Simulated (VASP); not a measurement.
A run of VASP 6.6.1:

File INCAR:

```
SYSTEM = C
PREC = Accurate
ENCUT = 600
EDIFF = 1E-6
ISMEAR = 1
SIGMA = 0.2
LREAL = .FALSE.
LASPH = .TRUE.
NELM = 120
ALGO = Normal
ISIF = 2
LWAVE = .FALSE.
LCHARG = .TRUE.
GGA = CA
LELF = .TRUE.
LVHAR = .TRUE.
NBANDS = 16
GGA_COMPAT = .FALSE.
```

File KPOINTS:

```
regular mesh
0
G
  12 12 1
  0 0 0
```

File POSCAR:

```
C
1.0
    2.4562280000      0.0000000000      0.0000000000
   -1.2281140000      2.1271550000      0.0000000000
    0.0000000000      0.0000000000     24.1339600000
C
4
Direct
    0.0000000000      0.0000000000      0.5704690000
    0.0000000000      0.0000000000      0.4295310000
    0.3333333333      0.6666666667      0.4295250000
    0.6666666667      0.3333333333      0.5704750000
```

Potentials or basis: VASP PAW LDA potentials, release 64 (C).

Run with:

```bash
$ cat potpaw_LDA.64/C/POTCAR > POTCAR
$ mpirun -np 1 vasp_std > vasp.out
```

Hardware: 1 thread of Intel Xeon 8481C, on a shared host.

Task: Estimate the wall time of this run.

Result: It took 68 s on 1 thread of Intel Xeon 8481C (shared host), peak memory 0.21 GiB. Counts: scf iterations 20, k points 19.
